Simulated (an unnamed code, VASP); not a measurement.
BP: VASP beside the unnamed code

```
B P
1.0
     3.00200    0.00000    0.00000
    -1.50100    2.59981    0.00000
     0.00000    0.00000   28.00000
B P
1 1
Direct
  0.33333 0.66667 0.51020
  0.66667 0.33333 0.48980
```

Alike in both runs: task single point; functional LDA; k mesh 12 × 12 × 1; occupations gaussian, width 0.02 eV; no spin polarisation.

|  | VASP | unnamed code |
| --- | --- | --- |
| version | VASP 6.6.1 | unnamed code |
| potentials or method | VASP PAW LDA potentials, release 64 (B, P), cutoff 420 eV | scalar-relativistic, plane waves, PAW |
| valence electrons in the cell | 8 | 8 |

The unnamed code gave:

```
gap on the k mesh at the Fermi level (eV) : 0.97
least direct gap on the mesh (eV)         : 1.25
rms of the force components (eV/Å)        : 1.142
```

**Question.** Estimate VASP's values.

**Answer.** gap on the k mesh at the Fermi level (eV): 0.96; least direct gap on the mesh (eV): 1.26; rms of the force components (eV/Å): 1.150.

LDA's correlation is that of Perdew and Zunger in VASP and of Perdew and Wang (1992) in the unnamed code. Atom by atom the forces differ by 0.008 eV/Å (rms over components).

Time and hardware:

- unnamed code: 4 s of wall time on 1 thread of an Intel Xeon Platinum 8375C (Ice Lake), started by `dft run input.yaml --threads 1 --pin off --max-ram 3072MiB --backend cpu --events-out ev --progress --plain --runs-dir out`.

Each time is that of a single run on a shared host, so it is rough. A run may also have computed things that aren't shown. The unnamed code was a development build. These times show the scale of the cost.
